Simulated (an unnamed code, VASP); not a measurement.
One calculation of HfO2, two programs

```
CELL_PARAMETERS angstrom
0.00000 2.42245 2.52918
2.42245 0.00000 2.52918
2.42245 2.42245 0.00000
ATOMIC_POSITIONS crystal
Hf 0.00000 0.00000 0.00000
O 0.25000 0.25000 0.25000
O 0.75000 0.75000 0.75000
```

Change from the starting cell: biaxial_xy strain -4.2%.

Alike in both runs: task single point; functional HSE06; k mesh 6 × 6 × 6; no spin polarisation.

```csv
,VASP,unnamed code
version,VASP 6.6.1,unnamed code
potentials or method,"VASP PAW PBE potentials, release 64 (Hf_pv, O)","plane waves, PAW"
plane-wave cutoff (eV),520,420
occupations,"gaussian, width 0.01 eV",fixed
valence electrons in the cell,22,38
```

```csv
,VASP,unnamed code,unnamed code less VASP
gap on the k mesh at the Fermi level (eV),5.13,5.19,+0.058
pressure (GPa),21.5,27.5,+5.99
"traceless stress, the component that is largest in VASP (GPa)",-16.16,-15.82,+0.345
```

One of these differences is far larger than is usual between the two programs; its cause wasn't traced. VASP's potentials hold 22 valence electrons a cell and the unnamed code's 38, so a difference there can come from the potentials and not from the codes. The unnamed code's warnings: stress exchange threshold loose, stress scf threshold loose.

Neither program's run includes spin-orbit coupling.
